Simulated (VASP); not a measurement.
# Mn (Im-3m) in VASP: a series of runs

Runs on Mn. Level: r2SCAN. Tasks: single point.

All numbers are computed with VASP 6.6.1; they aren't measurements. Logs are shortened: lines on timing, memory, paths and dates and some standing lists are left out, and cuts for length are marked.

### Step 1. The cell of the first run

Symmetry: Im-3m, No. 229, cubic system. The conventional cell has a = 2.761 Å, b = 2.761 Å, c = 2.761 Å, α = 90.00°, β = 90.00°, γ = 90.00°. Within 3.2 Å of Mn (site symmetry m-3m) lie 14 Mn at 2.39 to 2.76 Å.

This isn't the form of Mn at room conditions, which is a 58-atom cubic cell.

### Step 2. Single point, r2SCAN

POSCAR reads:

```
Mn
1.0
   -1.3802885588      1.3802885588      1.3802885588
    1.3802885588     -1.3802885588      1.3802885588
    1.3802885588      1.3802885588     -1.3802885588
Mn
1
Direct
    0.0000000000      0.0000000000      0.0000000000
```

INCAR.step1 reads:

```
PREC = Accurate ; ENCUT = 520
ISMEAR = -1 ; SIGMA = 0.1
LREAL = F ; LASPH = T
NELM = 80 ; NBANDS = 12
GGA = PE ; ALGO = Normal
EDIFF = 1E-4 ; LWAVE = T
LCHARG = F
```

INCAR.step2 reads:

```
PREC = Accurate ; ENCUT = 520
EDIFF = 1E-7 ; ISMEAR = -1
SIGMA = 0.1 ; LREAL = F
LASPH = T ; NELM = 80
ALGO = Normal ; ISIF = 2
LWAVE = F ; LCHARG = T
METAGGA = R2SCAN ; LMIXTAU = T
LELF = T ; LVHAR = T
NBANDS = 12 ; ISTART = 1
```

KPOINTS reads:

```
Automatic mesh
0
Gamma
  15 15 15
```

Potentials or basis: VASP PAW PBE potentials, release 64 (Mn_pv).

Command:

```bash
$ cat potpaw_PBE.64/Mn_pv/POTCAR > POTCAR
$ cp INCAR.step1 INCAR
$ mpirun -np 1 vasp_std > vasp.out
$ cp INCAR.step2 INCAR
$ mpirun -np 1 vasp_std > vasp.out
```

OUTCAR:

```text
PREC = Accurate
   ENCUT = 520
   EDIFF = 1E-7
   ISMEAR = -1
   LREAL = F
   LASPH = T
   NELM = 80
   ISIF = 2
   METAGGA = R2SCAN
   ISTART = 1

 ion  position               nearest neighbor table
   1  0.000  0.000  0.000-

  LATTYP: Found a body centered cubic cell.
 ALAT       =     2.7605771176

  Lattice vectors:

 A1 = (  -1.3802885588,   1.3802885588,   1.3802885588)
 A2 = (   1.3802885588,  -1.3802885588,   1.3802885588)
 A3 = (   1.3802885588,   1.3802885588,  -1.3802885588)

Analysis of symmetry for initial positions (statically):
=====================================================================
 Subroutine PRICEL returns:
 Original cell was already a primitive cell.

 Routine SETGRP: Setting up the symmetry group for a
 body centered cubic supercell.

 Subroutine GETGRP returns: Found 48 space group operations
 (whereof 48 operations were pure point group operations)
 out of a pool of 48 trial point group operations.

The static configuration has the point symmetry O_h .

Analysis of symmetry for dynamics (positions and initial velocities):
=====================================================================
 Subroutine PRICEL returns:
 Original cell was already a primitive cell.

 Routine SETGRP: Setting up the symmetry group for a
 body centered cubic supercell.

 Subroutine GETGRP returns: Found 48 space group operations
 (whereof 48 operations were pure point group operations)
 out of a pool of 48 trial point group operations.

The dynamic configuration has the point symmetry O_h .

 Subroutine INISYM returns: Found 48 space group operations
 (whereof 48 operations are pure point group operations),
 and found     1 'primitive' translations

----------------------------------------------------------------------------------------

                                     Primitive cell

  volume of cell :      10.5189

  direct lattice vectors                    reciprocal lattice vectors
    -1.380288559  1.380288559  1.380288559     0.000000000  0.362243095  0.362243095
     1.380288559 -1.380288559  1.380288559     0.362243095  0.000000000  0.362243095
     1.380288559  1.380288559 -1.380288559     0.362243095  0.362243095  0.000000000

  length of vectors
     2.390729913  2.390729913  2.390729913     0.512289098  0.512289098  0.512289098

  position of ions in fractional coordinates (direct lattice)
     0.000000000  0.000000000  0.000000000

  ion indices of the primitive-cell ions
   primitive index   ion index
                 1           1

----------------------------------------------------------------------------------------

 KPOINTS: Automatic mesh

Automatic generation of k-mesh.
 Grid dimensions read from file:
 generate k-points for:   15   15   15

 Generating k-lattice:

  Cartesian coordinates                     Fractional coordinates (reciprocal lattice)
     0.000000000  0.024149540  0.024149540     0.066666667  0.000000000  0.000000000
     0.024149540  0.000000000  0.024149540     0.000000000  0.066666667  0.000000000
     0.024149540  0.024149540  0.000000000     0.000000000  0.000000000  0.066666667

  Length of vectors
     0.034152607  0.034152607  0.034152607

  Shift w.r.t. Gamma in fractional coordinates (k-lattice)
     0.000000000  0.000000000  0.000000000

 Subroutine IBZKPT returns following result:
 ===========================================

 Found    120 irreducible k-points:

 Following reciprocal coordinates:
            Coordinates               Weight
  0.000000  0.000000  0.000000      1.000000
  0.066667  0.000000  0.000000     12.000000
  0.133333  0.000000  0.000000     12.000000
  0.200000  0.000000  0.000000     12.000000
  0.266667  0.000000  0.000000     12.000000
  0.333333  0.000000  0.000000     12.000000
[... 16 lines left out ...]
  0.333333  0.200000  0.000000     48.000000
  0.400000  0.200000  0.000000     24.000000
 [... further k-points ...]
   k-points           NKPTS =    120   k-points in BZ     NKDIM =    120   number of bands    NBANDS=     12
   number of dos      NEDOS =    301   number of ions     NIONS =      1
   total plane-waves  NPLWV =   5832
   dimension x,y,z NGX =    18 NGY =   18 NGZ =   18
   dimension x,y,z NGXF=    36 NGYF=   36 NGZF=   36
   ions per type =               1
   NGX,Y,Z   is equivalent  to a cutoff of  12.52, 12.52, 12.52 a.u.
   NGXF,Y,Z  is equivalent  to a cutoff of  25.03, 25.03, 25.03 a.u.
 SYSTEM =  unknown system
   PREC   = accura    normal or accurate (medium, high low for compatibility)
   ISTART =      1    job   : 0-new  1-cont  2-samecut
   ICHARG =      0    charge: 1-file 2-atom 10-const
   ISPIN  =      1    spin polarized calculation?
   LNONCOLLINEAR =      F non collinear calculations
   LSORBIT =      F    spin-orbit coupling
   LASPH  =      T    aspherical Exc in radial PAW
   ENCUT  =  520.0 eV  38.22 Ry    6.18 a.u.   4.45  4.45  4.45*2*pi/ulx,y,z
   NELM   =     80;   NELMIN=  2; NELMDL=  0     # of ELM steps
   EDIFF  = 0.1E-06   stopping-criterion for ELM
   LREAL  =      F    real-space projection
   EDIFFG = 0.1E-05   stopping-criterion for IOM
   NSW    =      0    number of steps for IOM
   IBRION =     -1    ionic relax: 0-MD 1-quasi-New 2-CG
   NFREE  =      0    steps in history (QN), initial steepest desc. (CG)
   ISIF   =      2    stress and relaxation
   ISYM   =      2    0-nonsym 1-usesym 2-fastsym
   POTIM  = 0.5000    time-step for ionic-motion
   TEBEG  =    0.0;   TEEND  =   0.0 temperature during run
   PSTRESS=    0.0 pullay stress
   NELECT =      13.0000    total number of electrons
   NUPDOWN=      -1.0000    fix difference up-down
   EMIN   =  10.00;   EMAX   =-10.00  energy-range for DOS
   EFERMI =   0.00;   METHOD = LEGACY
   ISMEAR =    -1;   SIGMA  =   0.10  broadening in eV -4-tet -1-fermi 0-gaus
   EFERMI_NEDOS =   21; number of points for ismear=-14 and -15
   IALGO  =     38    algorithm
   IMIX   =      4    mixing-type and parameters
     AMIX     =   0.40;   BMIX     =  1.00
     AMIX_MAG =   1.60;   BMIX_MAG =  1.00
  volume/ion in A,a.u.               =      10.52        70.98
  Fermi-wavevector in a.u.,A,eV,Ry     =   1.756842  3.319950 41.994302  3.086494
  Thomas-Fermi vector in A             =   2.826313
   LORBIT       =      0    0 simple, 1 ext, 2 COOP (PROOUT), +10 PAW based schemes
   METAGGA = R2SCAN    functional components
   LHFCALC =     F    Hartree Fock is set to
   AEXX    =    0.0000 exact exchange contribution
   IVDW    =     0    specifies the selected vdW correction
   LEPSILON=     F    determine dielectric tensor
   LRPA    =     F    only Hartree local field effects (RPA)
 non-spin polarized calculation
  energy-cutoff  :      520.00
  volume of cell :       10.52
 maximum number of plane-waves:       321
 NGX is ok and might be reduce to    18
   NGX =  9   NGY =  9   NGZ =  9

 number of electron      12.9999980 magnetization

 Free energy of the ion-electron system (eV)
  ---------------------------------------------------
  ext. energy  EPLUGINS =         0.00000000
  ---------------------------------------------------
  free energy    TOTEN  =       -14.25556866 eV

  energy without entropy =      -14.19462753  energy(sigma->0) =      -14.22509809

 E-fermi :  11.0936     XC(G=0): -15.5571

 val. band max:       11.0664573956   @ k =   0.1333   0.1333   0.0000
 cond. band min:      11.0937608360   @ k =   0.2000   0.2000   0.0000
 fundamental gap:      0.0273034404
 Fermi energy:        11.0935953194

 k-point     1 :       0.0000    0.0000    0.0000
  band No.  band energies     occupation
      1     -38.7358      2.00000
      2     -38.7357      2.00000
      3     -38.7357      2.00000
      4       1.7548      2.00000
      5       9.2770      2.00000
      6       9.2772      2.00000
      7       9.2772      2.00000
      8      11.6066      0.01177
      9      11.6066      0.01177
     10      35.7857      0.00000
     11      35.7859      0.00000
     12      35.7859      0.00000

 k-point     2 :       0.0667    0.0000    0.0000
  band No.  band energies     occupation
      1     -38.7741      2.00000
      2     -38.7475      2.00000
      3     -38.7359      2.00000
      4       1.9670      2.00000
      5       9.2020      2.00000
      6       9.2654      2.00000
      7       9.4107      2.00000
      8      11.5236      0.02676
      9      11.6117      0.01118
     10      35.1342      0.00000
     11      35.6843      0.00000
     12      35.8883      0.00000

 k-point     3 :       0.1333    0.0000    0.0000
  band No.  band energies     occupation
      1     -38.8816      2.00000
      2     -38.7810      2.00000
      3     -38.7364      2.00000
      4       2.5794      2.00000
      5       8.9934      2.00000
      6       9.2070      2.00000
      7       9.7983      2.00000
      8      11.3443      0.15079
      9      11.6303      0.00929
     10      33.4129      0.00000
     11      35.1740      0.00000
     12      36.1589      0.00000

 k-point     4 :       0.2000    0.0000    0.0000
  band No.  band energies     occupation
      1     -39.0381      2.00000
      2     -38.8300      2.00000
      3     -38.7372      2.00000
      4       3.5081      2.00000
      5       8.6970      2.00000
      6       9.0817      2.00000
      7      10.3988      1.99808
      8      11.2202      0.43971
      9      11.6688      0.00633
     10      30.9762      0.00000
     11      34.0687      0.00000
     12      36.5133      0.00000

 k-point     5 :       0.2667    0.0000    0.0000
  band No.  band energies     occupation
      1     -39.2150      2.00000
      2     -38.8860      2.00000
      3     -38.7382      2.00000
      4       4.5584      2.00000
      5       8.3711      2.00000
      6       9.0288      2.00000
      7      11.1398      0.77320
      8      11.2358      0.38860
      9      11.7299      0.00344
     10      28.1657      0.00000
     11      32.6789      0.00000
     12      36.8620      0.00000
[... 228 lines left out ...]
      1     -39.3510      2.00000
      2     -38.9630      2.00000
      3     -38.8016      2.00000
      4       5.9562      2.00000
      5       8.1324      2.00000
      6       8.4526      2.00000
      7      11.0938      0.99917
      8      11.9272      0.00048
      9      12.8800      0.00000
     10      26.8584      0.00000
     11      27.9759      0.00000
     12      34.6058      0.00000

 k-point    22 :       0.2667    0.2000    0.0000
  band No.  band energies     occupation
      1     -39.4251      2.00000
      2     -39.0400      2.00000
      3     -38.8129      2.00000
      4       6.5217      2.00000
      5       7.9223      2.00000
      6       8.6207      2.00000
      7      11.2350      0.39120
      8      12.0026      0.00023
      9      14.1429      0.00000
     10      24.4497      0.00000
     11      26.6432      0.00000
     12      33.4880      0.00000

 k-point    23 :       0.3333    0.2000    0.0000
  band No.  band energies     occupation
      1     -39.4682      2.00000
      2     -39.1013      2.00000
      3     -38.8182      2.00000
      4       6.6366      2.00000
      5       7.8426      2.00000
      6       8.9745      2.00000
      7      11.3980      0.09096
      8      12.0558      0.00013
      9      15.5158      0.00000
     10      22.0644      0.00000
     11      25.9693      0.00000
     12      32.7863      0.00000

 k-point    24 :       0.4000    0.2000    0.0000
  band No.  band energies     occupation
      1     -39.4818      2.00000
      2     -39.1247      2.00000
      3     -38.8198      2.00000
      4       6.6256      2.00000
      5       7.8229      2.00000
      6       9.1443      2.00000
      7      11.4644      0.04786
      8      12.0878      0.00010
      9      16.3208      0.00000
     10      20.8879      0.00000
     11      25.7388      0.00000
     12      32.5457      0.00000

 [... further k-points ...]

------------------------ aborting loop because EDIFF is reached ----------------------------------------

  FORCE on cell =-STRESS in cart. coord.  units (eV):
  Direction    XX          YY          ZZ          XY          YZ          ZX
  --------------------------------------------------------------------------------------
  -------------------------------------------------------------------------------------
  Total        0.0235701      0.0235701      0.0235701      0.0000000     -0.0000000      0.0000000
  in kB        3.5900703      3.5900703      3.5900703      0.0000000     -0.0000000      0.0000000
  external PRESSURE =       3.5900703 kB  Pullay stress =       0.0000000 kB

 VOLUME and BASIS-vectors are now :
 -----------------------------------------------------------------------------
  energy-cutoff  :      520.00
  volume of cell :       10.52
      direct lattice vectors                 reciprocal lattice vectors
    -1.380288559  1.380288559  1.380288559     0.000000000  0.362243095  0.362243095
     1.380288559 -1.380288559  1.380288559     0.362243095  0.000000000  0.362243095
     1.380288559  1.380288559 -1.380288559     0.362243095  0.362243095  0.000000000

 POSITION                                       TOTAL-FORCE (eV/Angst)
 -----------------------------------------------------------------------------------
      0.00000      0.00000      0.00000         0.000000     -0.000000      0.000000
 -----------------------------------------------------------------------------------
    total drift:                                0.000000     -0.000000     -0.000000

  FREE ENERGIE OF THE ION-ELECTRON SYSTEM (eV)
  ---------------------------------------------------
  free  energy   TOTEN  =       -14.2555686578 eV

  energy  without entropy=      -14.1946275317  energy(sigma->0) =      -14.22509809
```

Wall time 50 s (1 thread of Intel Xeon 8259CL, shared host); peak memory 0.13 GiB.

Results:

```
Free energy            : -14.2556 eV
Pressure               : 0.4 GPa
Band gap on the k mesh : zero (an odd number of electrons rules out a gap without spin polarisation)
```

Levels at points of the mesh, in eV from the Fermi level:
| k point | band 4 | band 5 | band 6 | band 7 | band 8 | band 9 |
| --- | --- | --- | --- | --- | --- | --- |
| (0.00, 0.00, 0.00) | -9.34 | -1.82 | -1.82 | -1.82 | 0.51 | 0.51 |

Caveat: the PAW data sets were made with another functional, which shifts forces and pressure a little; the run has no spin polarisation. Spin polarisation is off, so any magnetic state and its effect on volume and gap are missing.

### Step 3. Single point, r2SCAN (9.26 Å³/atom)

This run uses another cell than the first one, of 9.26 Å³/atom.

POSCAR reads:

```
Mn
1.0
   -1.3227084018      1.3227084018      1.3227084018
    1.3227084018     -1.3227084018      1.3227084018
    1.3227084018      1.3227084018     -1.3227084018
Mn
1
Direct
    0.0000000000      0.0000000000      0.0000000000
```

INCAR.step1 reads:

```
  PREC = Accurate
  ENCUT = 520
  ISMEAR = -1
  SIGMA = 0.1
  LREAL = F
  LASPH = T
  NELM = 80
  NBANDS = 12
  GGA = PE
  ALGO = Normal
  EDIFF = 1E-4
  LWAVE = T
  LCHARG = F
```

INCAR.step2 reads:

```
  PREC = Accurate
  ENCUT = 520
  EDIFF = 1E-7
  ISMEAR = -1
  SIGMA = 0.1
  LREAL = F
  LASPH = T
  NELM = 80
  ALGO = Normal
  ISIF = 2
  LWAVE = F
  LCHARG = T
  METAGGA = R2SCAN
  LMIXTAU = T
  LELF = T
  LVHAR = T
  NBANDS = 12
  ISTART = 1
```

KPOINTS reads:

```
Automatic mesh
0
Gamma
  18 18 18
```

Potentials or basis: VASP PAW PBE potentials, release 64 (Mn_pv).

Command:

```bash
$ cat potpaw_PBE.64/Mn_pv/POTCAR > POTCAR
$ cp INCAR.step1 INCAR
$ mpirun -np 1 vasp_std > vasp.out
$ cp INCAR.step2 INCAR
$ mpirun -np 1 vasp_std > vasp.out
```

Wall time 89 s (1 thread of Intel Xeon 8259CL, shared host); peak memory 0.14 GiB.

It converged, with:

```
Free energy            : -14.0710 eV
Pressure               : 51.7 GPa
Band gap on the k mesh : zero (an odd number of electrons rules out a gap without spin polarisation)
```

Levels at points of the mesh, in eV from the Fermi level:
```
           k point  band 3  band 4  band 5  band 6  band 7  band 8  band 9  band 10
(0.00, 0.00, 0.00)  -49.78   -9.96   -2.13   -2.13   -2.13    0.55    0.55    25.70
(0.50, 0.00, 0.00)  -49.79   -6.25   -4.02    0.50    0.74    0.97    2.35    11.44
(0.50, 0.50, 0.50)  -50.64   -6.16   -6.16    1.88    1.88    1.88   12.35    12.35
```

Caveat: the cell stands under pressure; the PAW data sets were made with another functional, which shifts forces and pressure a little; the run has no spin polarisation. Spin polarisation is off, so any magnetic state and its effect on volume and gap are missing.

(Continued in part 2 of 2.)

The gap in the log of VASP goes by the Fermi energy; the results here count the filled bands.